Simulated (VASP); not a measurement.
# SnGe3: single point with PBEsol

SnGe3:

```
Ge Sn
1.0
     2.83780   -2.83780    0.00000
     0.00000    0.00000    5.67559
    -6.18611   -6.18611    0.00000
Ge Sn
6 2
Cartesian
  -6.1824 -6.1824 5.6698
  -2.8070 -2.8070 5.6697
  -1.4017 -1.4017 1.4325
  -1.3881 -4.2259 4.2626
  0.0172 -2.8206 2.8242
  -4.7635 -7.6013 4.2625
  -4.4948 -4.4948 1.1440
  -3.0759 -5.9137 3.1127
```

```
Program             : VASP 6.6.1
Task                : single point
Functional          : PBEsol
Potentials or basis : VASP PAW PBE potentials, release 64 (Ge_d, Sn_d)
Cutoff              : 410 eV
k mesh              : 6 × 4 × 3
Occupations         : fermi-dirac, width 0.05 eV
Spin                : no spin polarisation
```

```json
{
  "Pressure": "1.0 GPa",
  "Largest force": "0.035 eV/Å",
  "Band gap on the k mesh": "zero (bands 56 and 57 overlap by 1.22 eV)"
}
```

Forces on the atoms (eV/Å):
```
Ge   0.004  0.004 -0.002
Ge  -0.005 -0.005 -0.001
Ge   0.000  0.000  0.004
Ge  -0.005 -0.005  0.001
Ge   0.000  0.000 -0.004
Ge   0.004  0.004  0.002
Sn   0.000  0.000  0.035
Sn   0.000  0.000 -0.035
```

Stress tensor (GPa, compression positive):
```
 0.40 -0.80  0.00
-0.80  0.40  0.00
 0.00  0.00  2.21
```

Levels at points of the mesh, in eV from the Fermi level:
| k point | band 53 | band 54 | band 55 | band 56 | band 57 | band 58 | band 59 | band 60 |
| --- | --- | --- | --- | --- | --- | --- | --- | --- |
| (0.00, 0.00, 0.00) | -0.97 | -0.58 | -0.55 | -0.47 | 0.16 | 0.72 | 0.83 | 1.67 |
| (0.50, 0.00, 0.00) | -2.55 | -2.55 | -1.95 | -1.95 | 0.47 | 0.47 | 0.88 | 0.88 |
| (0.00, 0.50, 0.00) | -1.56 | -1.14 | -1.08 | -0.05 | 0.14 | 0.17 | 0.62 | 1.19 |
| (0.50, 0.50, 0.00) | -1.85 | -1.85 | -1.33 | -1.33 | -0.56 | -0.56 | 3.24 | 3.24 |

It took 3.4 min on 1 thread of AMD EPYC 7R13 Processor (Zen 3) (shared host), peak memory 0.3 GiB.

Caveat: the PAW data sets were made with another functional, which shifts forces and pressure a little; spin-orbit coupling is left out, which moves the levels of the heavy elements.
